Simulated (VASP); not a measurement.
# AgCl (Cmcm) in VASP: notebook

Runs on AgCl. Level: PBE. Tasks: single point.

All numbers are computed with VASP 6.6.1; they aren't measurements. Logs are shortened: lines on timing, memory, paths and dates and some standing lists are left out, and cuts for length are marked.

## (1) The cell of the first run

The structure is orthorhombic, space group Cmcm (No. 63). The conventional cell has a = 3.717 Å, b = 11.039 Å, c = 3.898 Å, α = 90.00°, β = 90.00°, γ = 90.00°. Within 3.9 Å of Ag (site symmetry m2m) lie 7 Cl at 2.71 to 3.22 Å and 6 Ag at 3.00 to 3.90 Å. Within 3.9 Å of Cl (site symmetry m2m) lie 7 Ag at 2.71 to 3.22 Å and 10 Cl at 3.55 to 3.90 Å.

## (2) Single point, PBE

Contents of INCAR:

```
SYSTEM = AgCl
PREC     = Accurate       ! precision mode
ENCUT    = 520            ! plane-wave cutoff, eV
EDIFF    = 1E-7           ! SCF threshold, eV
ISMEAR   = -1             ! smearing method
SIGMA    = 0.05           ! smearing width, eV
LREAL    = .False.        ! projectors in reciprocal space
LASPH    = .True.         ! aspherical terms in the spheres
NELM     = 60             ! most SCF steps
ALGO     = Normal         ! electronic algorithm
ISIF     = 2              ! what is computed and relaxed
LWAVE    = .False.        ! write WAVECAR
LCHARG   = .False.        ! write CHGCAR
GGA      = PE             ! functional
NBANDS   = 26             ! bands
```

Contents of KPOINTS:

```
Automatic mesh
0
Gamma
  8 8 7
  0 0 0
```

Contents of POSCAR:

```
AgCl
1.0
    1.8583528837     -5.5193015266      0.0000000000
    1.8583528837      5.5193015266      0.0000000000
    0.0000000000      0.0000000000      3.8977007353
Ag Cl
2 2
Direct
    0.6034446000      0.3965554000      0.2500000000
    0.3965554000      0.6034446000      0.7500000000
    0.1345512700      0.8654487300      0.7500000000
    0.8654487300      0.1345512700      0.2500000000
```

Potentials or basis: VASP PAW PBE potentials, release 64 (Ag, Cl).

The run is started by

```
> cat potpaw_PBE.64/Ag/POTCAR potpaw_PBE.64/Cl/POTCAR > POTCAR
> mpirun -np 1 vasp_std > vasp.out
```

OUTCAR:

```text
SYSTEM = AgCl
   PREC = Accurate
   ENCUT = 520
   EDIFF = 1E-7
   ISMEAR = -1
   LREAL = .False.
   LASPH = .True.
   NELM = 60
   ISIF = 2
   GGA = PE

 ion  position               nearest neighbor table
   1  0.603  0.397  0.250-   3 2.71   3 2.71   3 2.71   3 2.71   4 2.89   2 3.00   2 3.00
   2  0.397  0.603  0.750-   4 2.71   4 2.71   4 2.71   4 2.71   3 2.89   1 3.00   1 3.00
   3  0.135  0.865  0.750-   1 2.71   1 2.71   1 2.71   1 2.71   2 2.89
   4  0.865  0.135  0.250-   2 2.71   2 2.71   2 2.71   2 2.71   1 2.89

  LATTYP: Found a base centered orthorhombic cell.
 ALAT       =     3.7167057674
 B/A-ratio  =     2.9699964818
 C/A-ratio  =     1.0486976853

  Lattice vectors:

 A1 = (   1.8583528837,  -5.5193015266,   0.0000000000)
 A2 = (   1.8583528837,   5.5193015266,   0.0000000000)
 A3 = (   0.0000000000,   0.0000000000,   3.8977007353)

Analysis of symmetry for initial positions (statically):
=====================================================================
 Subroutine PRICEL returns:
 Original cell was already a primitive cell.

 Routine SETGRP: Setting up the symmetry group for a
 base centered orthorhombic supercell.

 Subroutine GETGRP returns: Found  8 space group operations
 (whereof  4 operations were pure point group operations)
 out of a pool of  8 trial point group operations.

The static configuration has the point symmetry C_2h.
 The point group associated with its full space group is D_2h.

Analysis of symmetry for dynamics (positions and initial velocities):
=====================================================================
 Subroutine PRICEL returns:
 Original cell was already a primitive cell.

 Routine SETGRP: Setting up the symmetry group for a
 base centered orthorhombic supercell.

 Subroutine GETGRP returns: Found  8 space group operations
 (whereof  4 operations were pure point group operations)
 out of a pool of  8 trial point group operations.

The dynamic configuration has the point symmetry C_2h.
 The point group associated with its full space group is D_2h.

 Subroutine INISYM returns: Found  8 space group operations
 (whereof  4 operations are pure point group operations),
 and found     1 'primitive' translations

----------------------------------------------------------------------------------------

                                     Primitive cell

  volume of cell :      79.9560

  direct lattice vectors                    reciprocal lattice vectors
     1.858352884 -5.519301527  0.000000000     0.269055465 -0.090591173  0.000000000
     1.858352884  5.519301527  0.000000000     0.269055465  0.090591173  0.000000000
     0.000000000  0.000000000  3.897700735     0.000000000  0.000000000  0.256561514

  length of vectors
     5.823758647  5.823758647  3.897700735     0.283897172  0.283897172  0.256561514

  position of ions in fractional coordinates (direct lattice)
     0.603444600  0.396555400  0.250000000
     0.396555400  0.603444600  0.750000000
     0.134551270  0.865448730  0.750000000
     0.865448730  0.134551270  0.250000000

  ion indices of the primitive-cell ions
   primitive index   ion index
                 1           1
                 2           2
                 3           3
                 4           4

----------------------------------------------------------------------------------------

 KPOINTS: Automatic mesh

Automatic generation of k-mesh.
 Grid dimensions read from file:
 generate k-points for:    8    8    7

 Generating k-lattice:

  Cartesian coordinates                     Fractional coordinates (reciprocal lattice)
     0.033631933 -0.011323897  0.000000000     0.125000000 -0.000000000  0.000000000
     0.033631933  0.011323897  0.000000000    -0.000000000  0.125000000  0.000000000
     0.000000000  0.000000000  0.036651645     0.000000000  0.000000000  0.142857143

  Length of vectors
     0.035487146  0.035487146  0.036651645

  Shift w.r.t. Gamma in fractional coordinates (k-lattice)
     0.000000000  0.000000000  0.000000000

 Subroutine IBZKPT returns following result:
 ===========================================

 Found     84 irreducible k-points:

 Following reciprocal coordinates:
            Coordinates               Weight
  0.000000  0.000000  0.000000      1.000000
  0.125000  0.000000  0.000000      4.000000
  0.250000  0.000000  0.000000      4.000000
  0.375000  0.000000  0.000000      4.000000
  0.500000  0.000000  0.000000      2.000000
  0.125000  0.125000  0.000000      2.000000
[... 16 lines left out ...]
  0.125000  0.000000  0.142857      8.000000
  0.250000  0.000000  0.142857      8.000000
 [... further k-points ...]
   k-points           NKPTS =     84   k-points in BZ     NKDIM =     84   number of bands    NBANDS=     26
   number of dos      NEDOS =    301   number of ions     NIONS =      4
   total plane-waves  NPLWV =  69120
   dimension x,y,z NGX =    48 NGY =   48 NGZ =   30
   dimension x,y,z NGXF=    96 NGYF=   96 NGZF=   60
   ions per type =               2   2
   NGX,Y,Z   is equivalent  to a cutoff of  13.70, 13.70, 12.80 a.u.
   NGXF,Y,Z  is equivalent  to a cutoff of  27.40, 27.40, 25.59 a.u.
 SYSTEM =  AgCl
   PREC   = accura    normal or accurate (medium, high low for compatibility)
   ISTART =      0    job   : 0-new  1-cont  2-samecut
   ICHARG =      2    charge: 1-file 2-atom 10-const
   ISPIN  =      1    spin polarized calculation?
   LNONCOLLINEAR =      F non collinear calculations
   LSORBIT =      F    spin-orbit coupling
   LASPH  =      T    aspherical Exc in radial PAW
   ENCUT  =  520.0 eV  38.22 Ry    6.18 a.u.  10.83 10.83  7.25*2*pi/ulx,y,z
   NELM   =     60;   NELMIN=  2; NELMDL= -5     # of ELM steps
   EDIFF  = 0.1E-06   stopping-criterion for ELM
   LREAL  =      F    real-space projection
   EDIFFG = 0.1E-05   stopping-criterion for IOM
   NSW    =      0    number of steps for IOM
   IBRION =     -1    ionic relax: 0-MD 1-quasi-New 2-CG
   NFREE  =      0    steps in history (QN), initial steepest desc. (CG)
   ISIF   =      2    stress and relaxation
   ISYM   =      2    0-nonsym 1-usesym 2-fastsym
   POTIM  = 0.5000    time-step for ionic-motion
   TEBEG  =    0.0;   TEEND  =   0.0 temperature during run
   PSTRESS=    0.0 pullay stress
   NELECT =      36.0000    total number of electrons
   NUPDOWN=      -1.0000    fix difference up-down
   EMIN   =  10.00;   EMAX   =-10.00  energy-range for DOS
   EFERMI =   0.00;   METHOD = LEGACY
   ISMEAR =    -1;   SIGMA  =   0.05  broadening in eV -4-tet -1-fermi 0-gaus
   EFERMI_NEDOS =   21; number of points for ismear=-14 and -15
   IALGO  =     38    algorithm
   IMIX   =      4    mixing-type and parameters
     AMIX     =   0.40;   BMIX     =  1.00
     AMIX_MAG =   1.60;   BMIX_MAG =  1.00
  volume/ion in A,a.u.               =      19.99       134.89
  Fermi-wavevector in a.u.,A,eV,Ry     =   1.254754  2.371142 21.421130  1.574409
  Thomas-Fermi vector in A             =   2.388544
   LORBIT       =      0    0 simple, 1 ext, 2 COOP (PROOUT), +10 PAW based schemes
   GGA     = PE    functional components
   LHFCALC =     F    Hartree Fock is set to
   AEXX    =    0.0000 exact exchange contribution
   IVDW    =     0    specifies the selected vdW correction
   LEPSILON=     F    determine dielectric tensor
   LRPA    =     F    only Hartree local field effects (RPA)
 non-spin polarized calculation
  energy-cutoff  :      520.00
  volume of cell :       79.96
 maximum number of plane-waves:      2179
 NGX is ok and might be reduce to    48

 number of electron      36.0000005 magnetization

 Free energy of the ion-electron system (eV)
  ---------------------------------------------------
  ext. energy  EPLUGINS =         0.00000000
  ---------------------------------------------------
  free energy    TOTEN  =       -10.62480736 eV

  energy without entropy =      -10.62472251  energy(sigma->0) =      -10.62476493

 E-fermi :   4.8196     XC(G=0): -10.3602

 val. band max:        4.5337880187   @ k =   0.2500   0.2500   0.0000
 cond. band min:       4.9920054687   @ k =   0.0000   0.0000   0.0000
 fundamental gap:      0.4582174500
 Fermi energy:         4.8196432023

 k-point     1 :       0.0000    0.0000    0.0000
  band No.  band energies     occupation
      1     -10.7905      2.00000
      2     -10.1526      2.00000
      3      -0.1605      2.00000
      4       0.9563      2.00000
      5       1.1692      2.00000
      6       1.3005      2.00000
[... 18 lines left out ...]
     25      14.7265      0.00000
     26      15.6354      0.00000

 k-point     2 :       0.1250    0.0000    0.0000
  band No.  band energies     occupation
      1     -10.7326      2.00000
      2     -10.1346      2.00000
      3      -0.1560      2.00000
      4       0.5860      2.00000
      5       0.6633      2.00000
      6       0.9295      2.00000
[... 18 lines left out ...]
     25      15.0614      0.00000
     26      15.5598      0.00000

 k-point     3 :       0.2500    0.0000    0.0000
  band No.  band energies     occupation
      1     -10.5817      2.00000
      2     -10.0956      2.00000
      3      -0.1745      2.00000
      4      -0.1475      2.00000
      5       0.1016      2.00000
      6       0.2128      2.00000
[... 18 lines left out ...]
     25      14.7363      0.00000
     26      15.6563      0.00000

 k-point     4 :       0.3750    0.0000    0.0000
  band No.  band energies     occupation
      1     -10.4062      2.00000
      2     -10.0716      2.00000
      3      -0.8165      2.00000
      4      -0.5638      2.00000
      5      -0.0804      2.00000
      6      -0.0401      2.00000
[... 18 lines left out ...]
     25      13.9554      0.00000
     26      15.6501      0.00000

 k-point     5 :       0.5000    0.0000    0.0000
  band No.  band energies     occupation
      1     -10.3181      2.00000
      2     -10.0740      2.00000
      3      -1.0734      2.00000
      4      -0.7641      2.00000
      5      -0.1788      2.00000
      6      -0.0142      2.00000
[... 18 lines left out ...]
     25      13.6119      0.00000
     26      15.5789      0.00000

 k-point     6 :       0.1250    0.1250    0.0000
  band No.  band energies     occupation
      1     -10.6015      2.00000
      2     -10.0754      2.00000
      3      -0.2273      2.00000
      4      -0.1020      2.00000
      5       0.1156      2.00000
      6       0.1969      2.00000
[... 427 lines left out ...]
 k-point    21 :       0.5000    0.5000    0.0000
  band No.  band energies     occupation
      1     -10.4976      2.00000
      2     -10.4522      2.00000
      3       0.1747      2.00000
      4       0.4177      2.00000
      5       1.1558      2.00000
      6       1.2637      2.00000
[... 18 lines left out ...]
     25      15.2797      0.00000
     26      15.9802      0.00000

 k-point    22 :       0.0000    0.0000    0.1429
  band No.  band energies     occupation
      1     -10.7266      2.00000
      2     -10.1443      2.00000
      3      -0.1105      2.00000
      4       0.5190      2.00000
      5       0.7954      2.00000
      6       1.1042      2.00000
[... 18 lines left out ...]
     25      14.1694      0.00000
     26      15.3120      0.00000

 k-point    23 :       0.1250    0.0000    0.1429
  band No.  band energies     occupation
      1     -10.6736      2.00000
      2     -10.1287      2.00000
      3      -0.1028      2.00000
      4       0.2747      2.00000
      5       0.5579      2.00000
      6       0.6385      2.00000
[... 18 lines left out ...]
     25      14.3626      0.00000
     26      14.4276      0.00000

 k-point    24 :       0.2500    0.0000    0.1429
  band No.  band energies     occupation
      1     -10.5365      2.00000
      2     -10.0954      2.00000
      3      -0.1995      2.00000
      4      -0.1636      2.00000
      5       0.0338      2.00000
      6       0.2671      2.00000
[... 18 lines left out ...]
     25      14.0982      0.00000
     26      14.6412      0.00000

 [... further k-points ...]

------------------------ aborting loop because EDIFF is reached ----------------------------------------

  FORCE on cell =-STRESS in cart. coord.  units (eV):
  Direction    XX          YY          ZZ          XY          YZ          ZX
  --------------------------------------------------------------------------------------
  -------------------------------------------------------------------------------------
  Total        1.3892817      1.2828360      1.4009860      0.0000000     -0.0000000      0.0000000
  in kB       27.8387741     25.7057889     28.0733076      0.0000000     -0.0000000      0.0000000
  external PRESSURE =      27.2059568 kB  Pullay stress =       0.0000000 kB

 VOLUME and BASIS-vectors are now :
 -----------------------------------------------------------------------------
  energy-cutoff  :      520.00
  volume of cell :       79.96
      direct lattice vectors                 reciprocal lattice vectors
     1.858352884 -5.519301527  0.000000000     0.269055465 -0.090591173  0.000000000
     1.858352884  5.519301527  0.000000000     0.269055465  0.090591173  0.000000000
     0.000000000  0.000000000  3.897700735     0.000000000  0.000000000  0.256561514

 POSITION                                       TOTAL-FORCE (eV/Angst)
 -----------------------------------------------------------------------------------
      1.85835     -1.14188      0.97443         0.000000     -0.003269      0.000000
      1.85835      1.14188      2.92328         0.000000      0.003269     -0.000000
      1.85835      4.03404      2.92328         0.000000     -0.019750      0.000000
      1.85835     -4.03404      0.97443         0.000000      0.019750     -0.000000
 -----------------------------------------------------------------------------------
    total drift:                                0.000000     -0.000000      0.000000

  FREE ENERGIE OF THE ION-ELECTRON SYSTEM (eV)
  ---------------------------------------------------
  free  energy   TOTEN  =       -10.6248073602 eV

  energy  without entropy=      -10.6247225077  energy(sigma->0) =      -10.62476493
```

Run time: 92 s. Hardware: 1 thread of Intel Xeon 6975P-C (Granite Rapids), shared host; peak memory 0.33 GiB.

Results:

```yaml
Free_energy: -10.6248 eV
Pressure: 2.7 GPa
Largest_force: 0.020 eV/Å
Band_gap_on_the_k_mesh: 0.46 eV (least direct gap 2.00 eV)
```

Forces on the atoms (eV/Å):
```
Ag   0.000 -0.003  0.000
Ag   0.000  0.003  0.000
Cl   0.000 -0.020  0.000
Cl   0.000  0.020  0.000
```

Caveat: semilocal functionals underestimate gaps, and a narrow one can read as zero.

[end of part 1 of 2]
